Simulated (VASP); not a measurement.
# SiC in VASP: a series of runs

Runs on SiC. Level: PBE. Tasks: single point.

Program: VASP 6.6.1. These are calculated values, not measurements. Logs are shortened: lines on timing, memory, paths and dates and some standing lists are left out, and cuts for length are marked.

### 1 The cell of the first run

The typed cell holds 8 atoms: a = 3.092 Å, b = 3.092 Å, c = 10.304 Å, α = 98.63°, β = 81.37°, γ = 120.00°.

### 2 Single point, PBE (the part above a cut slid along it)

Input file INCAR:

```
PREC = Accurate
ENCUT = 520
EDIFF = 1E-6
ISMEAR = 0
SIGMA = 0.05
LREAL = F
LASPH = T
NELM = 80
ALGO = Normal
ISIF = 2
LWAVE = F
LCHARG = T
GGA = PE
LELF = T
LVHAR = T
NBANDS = 26
```

Input file KPOINTS:

```
regular mesh
0
Gamma
  10 10 3
```

Input file POSCAR:

```
SiC
1.0
   -3.0917664073      0.0000000000      0.0000000000
    1.5458832036     -2.6775482513      0.0000000000
   -1.5457286153      0.8924268322     10.1480423548
Si C
4 4
Direct
    0.3646862792      0.6353137208      0.9060317656
    0.5313362792      0.4686637208      0.4060317656
    0.2813279459      0.7186720541      0.1560317656
    0.1146779459      0.8853220541      0.6560317656
    0.6353470541      0.3646529459      0.0939682344
    0.4686970541      0.5313029459      0.5939682344
    0.2186887208      0.7813112792      0.3439682344
    0.0520387208      0.9479612792      0.8439682344
```

Potentials or basis: VASP PAW PBE potentials, release 64 (Si, C).

On the command line:

```
cat potpaw_PBE.64/Si/POTCAR potpaw_PBE.64/C/POTCAR > POTCAR
mpirun -np 1 vasp_std > vasp.out
```

OUTCAR:

```text
PREC = Accurate
   ENCUT = 520
   EDIFF = 1E-6
   ISMEAR = 0
   LREAL = F
   LASPH = T
   NELM = 80
   ISIF = 2
   GGA = PE

 ion  position               nearest neighbor table
   1  0.365  0.635  0.906-   8 1.89   8 1.89   8 1.89   3 2.54   4 3.10   4 3.10   4 3.10
   2  0.531  0.469  0.406-   7 1.89   7 1.89   7 1.89   6 1.91   4 3.10   3 3.10   3 3.10   4 3.10
                             4 3.10   3 3.10
   3  0.281  0.719  0.156-   5 1.89   5 1.89   5 1.89   7 1.91   1 2.54   2 3.10   2 3.10   2 3.10

   4  0.115  0.885  0.656-   6 1.89   6 1.89   6 1.89   8 1.91   2 3.10   1 3.10   1 3.10   2 3.10
                             2 3.10   1 3.10
   5  0.635  0.365  0.094-   3 1.89   3 1.89   3 1.89
   6  0.469  0.531  0.594-   4 1.89   4 1.89   4 1.89   2 1.91
   7  0.219  0.781  0.344-   2 1.89   2 1.89   2 1.89   3 1.91
   8  0.052  0.948  0.844-   1 1.89   1 1.89   1 1.89   4 1.91

  LATTYP: Found a base centered monoclinic cell.
 ALAT       =     5.3550965025
 B/A-ratio  =     0.5773502692
 C/A-ratio  =     1.9241125406
 COS(beta)  =    -0.1732227159

  Lattice vectors:

 A1 = (   1.5458832036,  -2.6775482513,   0.0000000000)
 A2 = (   3.0917664073,   0.0000000000,   0.0000000000)
 A3 = (  -1.5457286153,   0.8924268322,  10.1480423548)

Analysis of symmetry for initial positions (statically):
=====================================================================
 Subroutine PRICEL returns:
 Original cell was already a primitive cell.

 Routine SETGRP: Setting up the symmetry group for a
 base centered monoclinic supercell.

 Subroutine GETGRP returns: Found  2 space group operations
 (whereof  2 operations were pure point group operations)
 out of a pool of  4 trial point group operations.

The static configuration has the point symmetry C_1h.

Analysis of symmetry for dynamics (positions and initial velocities):
=====================================================================
 Subroutine PRICEL returns:
 Original cell was already a primitive cell.

 Routine SETGRP: Setting up the symmetry group for a
 base centered monoclinic supercell.

 Subroutine GETGRP returns: Found  2 space group operations
 (whereof  2 operations were pure point group operations)
 out of a pool of  4 trial point group operations.

The dynamic configuration has the point symmetry C_1h.

 Subroutine INISYM returns: Found  2 space group operations
 (whereof  2 operations are pure point group operations),
 and found     1 'primitive' translations

----------------------------------------------------------------------------------------

                                     Primitive cell

  volume of cell :      84.0091

  direct lattice vectors                    reciprocal lattice vectors
    -3.091766407  0.000000000  0.000000000    -0.323439700 -0.186737998 -0.032843773
     1.545883204 -2.677548251  0.000000000     0.000000000 -0.373475996  0.032843773
    -1.545728615  0.892426832 10.148042355     0.000000000  0.000000000  0.098541173

  length of vectors
     3.091766407  3.091766407 10.303808337     0.374917368  0.374917368  0.098541173

  position of ions in fractional coordinates (direct lattice)
     0.364686279  0.635313721  0.906031766
     0.531336279  0.468663721  0.406031766
     0.281327946  0.718672054  0.156031766
     0.114677946  0.885322054  0.656031766
     0.635347054  0.364652946  0.093968234
     0.468697054  0.531302946  0.593968234
     0.218688721  0.781311279  0.343968234
     0.052038721  0.947961279  0.843968234

  ion indices of the primitive-cell ions
   primitive index   ion index
                 1           1
                 2           2
                 3           3
                 4           4
                 5           5
                 6           6
                 7           7
                 8           8

----------------------------------------------------------------------------------------

 KPOINTS: regular mesh

Automatic generation of k-mesh.
 Grid dimensions read from file:
 generate k-points for:   10   10    3

 Generating k-lattice:

  Cartesian coordinates                     Fractional coordinates (reciprocal lattice)
    -0.032343970 -0.018673800 -0.003284377     0.100000000 -0.000000000  0.000000000
     0.000000000 -0.037347600  0.003284377     0.000000000  0.100000000  0.000000000
     0.000000000  0.000000000  0.032847058     0.000000000  0.000000000  0.333333333

  Length of vectors
     0.037491737  0.037491737  0.032847058

  Shift w.r.t. Gamma in fractional coordinates (k-lattice)
     0.000000000  0.000000000  0.000000000

 -----------------------------------------------------------------------------
|                                                                             |
|           W    W    AA    RRRRR   N    N  II  N    N   GGGG   !!!           |
|           W    W   A  A   R    R  NN   N  II  NN   N  G    G  !!!           |
|           W    W  A    A  R    R  N N  N  II  N N  N  G       !!!           |
|           W WW W  AAAAAA  RRRRR   N  N N  II  N  N N  G  GGG   !            |
|           WW  WW  A    A  R   R   N   NN  II  N   NN  G    G                |
|           W    W  A    A  R    R  N    N  II  N    N   GGGG   !!!           |
|                                                                             |
|     Your reciprocal lattice and k-lattice belong to different lattice       |
|     classes:                                                                |
|                                                                             |
|        The reciprocal lattice is rhombohedral (trigonal),                   |
|        whereas your k-lattice is base-centered monoclinic.                  |
|                                                                             |
|     Results are often still useful ...                                      |
|                                                                             |
 -----------------------------------------------------------------------------

 WARNING: IBZKPT: internal override: KBLOWUP is changed to .FALSE.
      ... skipping the blow-up phase ...

 Subroutine IBZKPT returns following result:
 ===========================================

 Found     86 irreducible k-points:

 Following reciprocal coordinates:
            Coordinates               Weight
  0.000000  0.000000  0.000000      1.000000
  0.100000 -0.000000  0.000000      4.000000
  0.200000 -0.000000  0.000000      4.000000
  0.300000 -0.000000 -0.000000      4.000000
  0.400000 -0.000000 -0.000000      4.000000
  0.500000 -0.000000 -0.000000      2.000000
[... 16 lines left out ...]
  0.300000  0.300000 -0.000000      2.000000
  0.400000  0.300000 -0.000000      4.000000
 [... further k-points ...]
   k-points           NKPTS =     86   k-points in BZ     NKDIM =     86   number of bands    NBANDS=     26
   number of dos      NEDOS =    301   number of ions     NIONS =      8
   total plane-waves  NPLWV =  46080
   dimension x,y,z NGX =    24 NGY =   24 NGZ =   80
   dimension x,y,z NGXF=    48 NGYF=   48 NGZF=  160
   ions per type =               4   4
   NGX,Y,Z   is equivalent  to a cutoff of  12.90, 12.90, 12.91 a.u.
   NGXF,Y,Z  is equivalent  to a cutoff of  25.81, 25.81, 25.82 a.u.
 SYSTEM =  unknown system
   PREC   = accura    normal or accurate (medium, high low for compatibility)
   ISTART =      0    job   : 0-new  1-cont  2-samecut
   ICHARG =      2    charge: 1-file 2-atom 10-const
   ISPIN  =      1    spin polarized calculation?
   LNONCOLLINEAR =      F non collinear calculations
   LSORBIT =      F    spin-orbit coupling
   LASPH  =      T    aspherical Exc in radial PAW
   ENCUT  =  520.0 eV  38.22 Ry    6.18 a.u.   5.75  5.75 19.16*2*pi/ulx,y,z
   NELM   =     80;   NELMIN=  2; NELMDL= -5     # of ELM steps
   EDIFF  = 0.1E-05   stopping-criterion for ELM
   LREAL  =      F    real-space projection
   EDIFFG = 0.1E-04   stopping-criterion for IOM
   NSW    =      0    number of steps for IOM
   IBRION =     -1    ionic relax: 0-MD 1-quasi-New 2-CG
   NFREE  =      0    steps in history (QN), initial steepest desc. (CG)
   ISIF   =      2    stress and relaxation
   ISYM   =      2    0-nonsym 1-usesym 2-fastsym
   POTIM  = 0.5000    time-step for ionic-motion
   TEBEG  =    0.0;   TEEND  =   0.0 temperature during run
   PSTRESS=    0.0 pullay stress
   NELECT =      32.0000    total number of electrons
   NUPDOWN=      -1.0000    fix difference up-down
   EMIN   =  10.00;   EMAX   =-10.00  energy-range for DOS
   EFERMI =   0.00;   METHOD = LEGACY
   ISMEAR =     0;   SIGMA  =   0.05  broadening in eV -4-tet -1-fermi 0-gaus
   EFERMI_NEDOS =   21; number of points for ismear=-14 and -15
   IALGO  =     38    algorithm
   IMIX   =      4    mixing-type and parameters
     AMIX     =   0.40;   BMIX     =  1.00
     AMIX_MAG =   1.60;   BMIX_MAG =  1.00
  volume/ion in A,a.u.               =      10.50        70.87
  Fermi-wavevector in a.u.,A,eV,Ry     =   1.186723  2.242582 19.161245  1.408312
  Thomas-Fermi vector in A             =   2.322890
   LORBIT       =      0    0 simple, 1 ext, 2 COOP (PROOUT), +10 PAW based schemes
   GGA     = PE    functional components
   LHFCALC =     F    Hartree Fock is set to
   AEXX    =    0.0000 exact exchange contribution
   IVDW    =     0    specifies the selected vdW correction
   LEPSILON=     F    determine dielectric tensor
   LRPA    =     F    only Hartree local field effects (RPA)
 non-spin polarized calculation
 Gauss-broadening in eV      SIGMA  =   0.05
  energy-cutoff  :      520.00
  volume of cell :       84.01
 maximum number of plane-waves:      2280
   NGX = 11   NGY = 11   NGZ = 39

 number of electron      32.0000000 magnetization

 Free energy of the ion-electron system (eV)
  ---------------------------------------------------
  ext. energy  EPLUGINS =         0.00000000
  ---------------------------------------------------
  free energy    TOTEN  =       -58.22149054 eV

  energy without entropy =      -58.22149054  energy(sigma->0) =      -58.22149054

 E-fermi :   8.5590     XC(G=0): -11.3318

 val. band max:        8.3007262362   @ k =   0.0000   0.0000   0.0000
 cond. band min:       8.7655048418   @ k =   0.5000  -0.0000  -0.0000
 fundamental gap:      0.4647786056
 Fermi energy:         8.5589637230

 k-point     1 :       0.0000    0.0000    0.0000
  band No.  band energies     occupation
      1      -7.3358      2.00000
      2      -6.1907      2.00000
      3      -6.1197      2.00000
      4      -3.8540      2.00000
      5      -0.3870      2.00000
      6       3.6219      2.00000
[... 18 lines left out ...]
     25      15.4336      0.00000
     26      15.5708      0.00000

 k-point     2 :       0.1000   -0.0000    0.0000
  band No.  band energies     occupation
      1      -7.1616      2.00000
      2      -6.0703      2.00000
      3      -5.9018      2.00000
      4      -3.7127      2.00000
      5      -0.2167      2.00000
      6       3.5924      2.00000
[... 18 lines left out ...]
     25      15.6026      0.00000
     26      15.6686      0.00000

 k-point     3 :       0.2000   -0.0000    0.0000
  band No.  band energies     occupation
      1      -6.6451      2.00000
      2      -5.6418      2.00000
      3      -5.3318      2.00000
      4      -3.3058      2.00000
      5       0.2716      2.00000
      6       3.2911      2.00000
[... 572 lines left out ...]
 k-point    23 :       0.3000    0.3000   -0.0000
  band No.  band energies     occupation
      1      -3.3359      2.00000
      2      -2.8120      2.00000
      3      -2.6369      2.00000
      4      -2.1443      2.00000
      5      -0.3006      2.00000
      6       0.7898      2.00000
[... 18 lines left out ...]
     25      17.0734      0.00000
     26      17.6630      0.00000

 k-point    24 :       0.4000    0.3000   -0.0000
  band No.  band energies     occupation
      1      -3.2864      2.00000
      2      -2.9467      2.00000
      3      -2.5804      2.00000
      4      -2.1189      2.00000
      5      -0.1708      2.00000
      6       0.7871      2.00000
[... 18 lines left out ...]
     25      17.4494      0.00000
     26      17.7657      0.00000

 [... further k-points ...]

------------------------ aborting loop because EDIFF is reached ----------------------------------------

  FORCE on cell =-STRESS in cart. coord.  units (eV):
  Direction    XX          YY          ZZ          XY          YZ          ZX
  --------------------------------------------------------------------------------------
  -------------------------------------------------------------------------------------
  Total       -2.5087104     -2.5075285      1.4791007      0.0010236      0.0002801     -0.0004851
  in kB      -47.8448138    -47.8222730     28.2086352      0.0195209      0.0053413     -0.0092515
  external PRESSURE =     -22.4861505 kB  Pullay stress =       0.0000000 kB

 VOLUME and BASIS-vectors are now :
 -----------------------------------------------------------------------------
  energy-cutoff  :      520.00
  volume of cell :       84.01
      direct lattice vectors                 reciprocal lattice vectors
    -3.091766407  0.000000000  0.000000000    -0.323439700 -0.186737998 -0.032843773
     1.545883204 -2.677548251  0.000000000     0.000000000 -0.373475996  0.032843773
    -1.545728615  0.892426832 10.148042355     0.000000000  0.000000000  0.098541173

 POSITION                                       TOTAL-FORCE (eV/Angst)
 -----------------------------------------------------------------------------------
     -1.54588     -0.89252      9.19445        -0.000325      0.000188     -0.238992
     -1.54588     -0.89252      4.12043         0.000061     -0.000035     -0.176036
     -0.00000     -1.78503      1.58342         0.000106     -0.000061      0.376101
     -0.00000     -1.78503      6.65744         0.000004     -0.000002     -0.065477
     -1.54588     -0.89252      0.95359         0.000124     -0.000072     -0.077106
     -1.54588     -0.89252      6.02761         0.000164     -0.000095      0.071258
      0.00000     -1.78503      3.49060        -0.000184      0.000106      0.264818
      0.00000     -1.78503      8.56463         0.000050     -0.000029     -0.154566
 -----------------------------------------------------------------------------------
    total drift:                                0.000017     -0.000010     -0.000073

  FREE ENERGIE OF THE ION-ELECTRON SYSTEM (eV)
  ---------------------------------------------------
  free  energy   TOTEN  =       -58.2214905372 eV

  energy  without entropy=      -58.2214905372  energy(sigma->0) =      -58.22149054
```

Run time: 82 s. Hardware: 1 thread of Intel Xeon 6975P-C (Granite Rapids), shared host; peak memory 0.28 GiB.

What came out:

| Quantity | Value |
| --- | --- |
| Free energy | -58.2215 eV |
| Pressure | -2.2 GPa |
| Largest force | 0.376 eV/Å |
| Band gap on the k mesh | 0.46 eV (least direct gap 1.48 eV) |

Forces in eV/Å, atoms in the order of the input:
```
Si   0.000  0.000 -0.239
Si   0.000  0.000 -0.176
Si   0.000  0.000  0.376
Si   0.000  0.000 -0.065
C    0.000  0.000 -0.077
C    0.000  0.000  0.071
C    0.000  0.000  0.265
C    0.000  0.000 -0.155
```

Caveat: the cell differs from its parent crystal (the part above a cut slid along it); the stress differs along the axes, from -5 to 3 GPa; semilocal functionals underestimate gaps, and a narrow one can read as zero. A k mesh can miss the band edges.

(Part 1 of 2 ends here.)
